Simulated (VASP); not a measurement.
Here is a VASP 6.6.1 calculation.

Contents of INCAR:

```
SYSTEM = Ta
  PREC = Accurate
  ENCUT = 500
  EDIFF = 1E-7
  ISMEAR = -1
  SIGMA = 0.1
  LREAL = .FALSE.
  LASPH = .TRUE.
  NELM = 120
  ALGO = Normal
  ISIF = 3
  LWAVE = .FALSE.
  LCHARG = .FALSE.
  GGA = RP
  IBRION = 2
  NSW = 60
  EDIFFG = -0.01
  GGA_COMPAT = .FALSE.
  NELMIN = 4
```

File KPOINTS:

```
Automatic mesh
0
G
  14 14 14
  0 0 0
```

POSCAR

```
Ta
1.0
   -1.6512800000      1.6512800000      1.6512800000
    1.6512800000     -1.6512800000      1.6512800000
    1.6512800000      1.6512800000     -1.6512800000
Ta
1
Direct
    0.0000000000      0.0000000000      0.0000000000
```

Potentials or basis: VASP PAW PBE potentials, release 64 (Ta_pv).

Run with:

```console
$ cat potpaw_PBE.64/Ta_pv/POTCAR > POTCAR
$ mpirun -np 1 vasp_std > vasp.out
```

(1) What does it give for the relaxed cell?

(2) Predict the space group after relaxing (to 0.1 Å).

(3) Predict the band gap on the k mesh.

(4) Predict the relaxed volume.

Answers

(1) a = 2.892 Å, b = 2.892 Å, c = 2.892 Å, α = 109.47°, β = 109.47°, γ = 109.47°.

(2) Im-3m (No. 229).

(3) zero (an odd number of electrons rules out a gap without spin polarisation).

(4) 18.62 Å³/atom.

Caveat: the PAW data sets were made with another functional, which shifts forces and pressure a little; spin-orbit coupling is left out, which moves the levels of the heavy elements.

The RPBE cell relaxation behind this took 36 s of wall time on one MPI rank of Intel Xeon (Emerald Rapids). The host was shared with other jobs, which can slow a run.
